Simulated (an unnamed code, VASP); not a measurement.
Te5Mo in VASP and in the unnamed code

```xyz
6
Lattice="7.5648 0.0000 0.0000 0.0000 7.5648 0.0000 0.0000 0.0000 3.4371" Properties=species:S:1:pos:R:3 pbc="T T T"
Te    2.2271    0.0000    1.7186
Te    5.3377    0.0000    1.7186
Te    0.0000    2.2271    1.7186
Te    0.0000    5.3377    1.7186
Te    3.7824    3.7824    1.7186
Mo    0.0000    0.0000    0.0000
```

Alike in both runs: functional PBE; k mesh 2 × 2 × 6; occupations gaussian, width 0.1 eV; no spin polarisation.

The unnamed code relaxed the structure, and its values are those at the end. VASP's run is a single point on that final structure, the one shown.

|  | VASP | unnamed code |
| --- | --- | --- |
| version | VASP 6.6.1 | unnamed code |
| potentials or method | VASP PAW PBE potentials, release 64 (Te, Mo_sv) | scalar-relativistic, plane waves, PAW |
| plane-wave cutoff (eV) | 520 | 420 |
| valence electrons in the cell | 44 | 94 |

|  | VASP | unnamed code | unnamed code less VASP |
| --- | --- | --- | --- |
| gap on the k mesh at the Fermi level (eV) | none | none | - |
| pressure (GPa) | 0.1 | 0.1 | +0.02 |
| rms of the force components (eV/Å) | 0.008 | 0.004 | -0.0044 |

A gap of «none» marks a metal or a gap that the smearing closes. VASP's potentials hold 44 valence electrons a cell and the unnamed code's 94, so a difference there can come from the potentials and not from the codes.

The k mesh is coarse, so the values compare programs but aren't converged. Spin-orbit coupling is off throughout.

How long it took:

|  | VASP | unnamed code |
| --- | --- | --- |
| wall time | not given | 46 s |
| run on | 1 core | 1 thread |
| processor | virtual AMD Turin | Arm Neoverse V1 |
| launch command | `mpirun -np 1 vasp_std > vasp.out` | `dft run input.yaml --threads 1 --pin off --max-ram 2560MiB --backend cpu --events-out ev --progress --plain --runs-dir out` |

Each run was timed once on a host shared with other jobs, which can slow it. The unnamed code's time covers its whole relaxation, of 5 steps. The unnamed code was a development build.
